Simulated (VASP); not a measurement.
Here is a VASP 6.6.1 calculation.

Contents of INCAR:

```
ALGO = Normal
EDIFF = 1E-6
ENCUT = 600
GGA = PS
GGA_COMPAT = False
ISIF = 2
ISMEAR = 0
LASPH = True
LCHARG = False
LREAL = False
LWAVE = False
NBANDS = 28
NELM = 120
PREC = Accurate
SIGMA = 0.1
```

The input KPOINTS:

```
k-points
0
Gamma
  4 4 6
```

POSCAR

```
SrTiO3
1.0
    4.0106576165      0.0000000000      0.0000000000
    0.0000000000      4.0106576165      0.0000000000
    0.0000000000      0.0000000000      3.7985801248
Sr O Ti
1 3 1
Direct
    0.0000000000      0.0000000000      0.0000000000
    0.5000000000      0.5000000000      0.0000000000
    0.0000000000      0.5000000000      0.5000000000
    0.5000000000      0.0000000000      0.5000000000
    0.5000000000      0.5000000000      0.5000000000
```

Potentials or basis: VASP PAW PBE potentials, release 64 (Sr_sv, O, Ti_sv).

Launch:

```sh
$ cat potpaw_PBE.64/Sr_sv/POTCAR potpaw_PBE.64/O/POTCAR potpaw_PBE.64/Ti_sv/POTCAR > POTCAR
$ mpirun -np 1 vasp_std > vasp.out
```

(1) Estimate the pressure.

(2) Predict the band gap on the k mesh.

## Answers

(1) -5.0 GPa.

(2) 1.67 eV (least direct gap 2.03 eV).

Caveat: the stress differs along the axes, from -9 to 3 GPa; the PAW data sets were made with another functional, which shifts forces and pressure a little.

Run time: the PBEsol single point behind this (5 atoms in its input) needed 97 s (wall time) on one MPI rank of Intel Xeon 8481C. The host was shared with other jobs.
